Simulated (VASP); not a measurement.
## BaTiO3: single point with b88 exchange, pbe correlation

Crystal: BaTiO3.

```xyz
5
Lattice="3.9998 0.0000 0.0000 0.0000 3.9998 0.0000 0.0000 0.0000 4.0180" Properties=species:S:1:pos:R:3 pbc="T T T"
Ba    0.0000    0.0000    0.0000
Ti    1.9999    1.9999    1.9688
O     0.0000    1.9999    2.0773
O     1.9999    0.0000    2.0773
O     1.9999    1.9999    0.0763
```

```
Program             : VASP 6.6.1
Task                : single point
Functional          : b88 exchange, pbe correlation
Potentials or basis : VASP PAW PBE potentials, release 64 (Ba_sv, Ti_sv, O_h)
Cutoff              : 1340 eV
k mesh              : 7 × 7 × 7
Occupations         : fermi-dirac, width 0.05 eV
Spin                : no spin polarisation
```

The pressure is 3.6 GPa and the largest force is 0.301 eV/Å. The band gap on the k mesh is 1.87 eV (least direct gap 2.07 eV).

Forces on the atoms (eV/Å):
```
Ba   0.000  0.000  0.074
Ti   0.000  0.000 -0.139
O    0.000  0.000 -0.118
O    0.000  0.000 -0.118
O    0.000  0.000  0.301
```

Stress tensor (GPa, compression positive):
```
3.30 0.00 0.00
0.00 3.30 0.00
0.00 0.00 4.20
```

Levels at points of the mesh, in eV from the valence-band top:
```tsv
k point	band 18	band 19	band 20	band 21	band 22	band 23
(0.00, 0.00, 0.00)	-0.21	-0.19	-0.19	1.87	2.09	2.09
```

Run time: 3.8 min on 1 thread of Intel(R) Xeon(R) Platinum 8259CL CPU @ 2.50GHz (Skylake/Cascade Lake), on a shared host, peak memory 0.53 GiB.

Caveat: the cell stands under pressure; the PAW data sets were made with another functional, which shifts forces and pressure a little; spin-orbit coupling is left out, which moves the levels of the heavy elements. A k mesh can miss the band edges.
